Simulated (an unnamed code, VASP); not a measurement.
## Two plane-wave programs on CoW3

```xyz
4
Lattice="0.0000 3.1064 3.1064 3.1064 0.0000 3.1064 3.1064 3.1064 0.0000" Properties=species:S:1:pos:R:3 pbc="T T T"
W     1.5532    1.5532    1.5532
W     4.6596    4.6596    4.6596
W     3.1064    3.1064    3.1064
Co    0.0000    0.0000    0.0000
```

Alike in both runs: functional PBE; k mesh 12 × 12 × 12; occupations gaussian, width 0.1 eV; collinear spin.

The unnamed code relaxed the structure, and its values are those at the end. VASP's run is a single point on that final structure, the one shown.

```csv
,VASP,unnamed code
version,VASP 6.6.1,unnamed code
potentials or method,"VASP PAW PBE potentials, release 64 (W_sv, Co)","scalar-relativistic, plane waves, PAW"
plane-wave cutoff (eV),520,420
valence electrons in the cell,51,59
```

The unnamed code gave:

| Quantity | Value |
| --- | --- |
| gap on the k mesh at the Fermi level (eV) | none |
| pressure (GPa) | 0.0 |
| net moment per atom (μB) | 0.40 |
| size of the moment on the site where the two differ most (μB) | 1.29 |

Task: Estimate VASP's values.

Result: gap on the k mesh at the Fermi level (eV): none; pressure (GPa): 0.3; net moment per atom (μB): 0.39; size of the moment on the site where the two differ most (μB): 1.23.

Site moments also hang on the region over which each program counts them. A gap of «none» marks a metal or a gap that the smearing closes. VASP's potentials hold 51 valence electrons a cell and the unnamed code's 59, so a difference there can come from the potentials and not from the codes.

Spin-orbit coupling is off throughout.

Run times:

|  | unnamed code | VASP |
| --- | --- | --- |
| wall time | 45 s | not given |
| run on | 1 thread | 1 core |
| processor | Intel Xeon 6975P-C (Granite Rapids) | Intel Xeon Platinum 8488C (Sapphire Rapids) |
| launch command | `dft run input.yaml --threads 1 --pin off --max-ram 2560MiB --backend cpu --events-out ev --progress --plain --runs-dir out` | `mpirun -np 1 vasp_std > vasp.out` |

Each run was timed once on a host shared with other jobs, which can slow it. The unnamed code's time covers its whole relaxation, of 4 steps. The unnamed code was a development build.
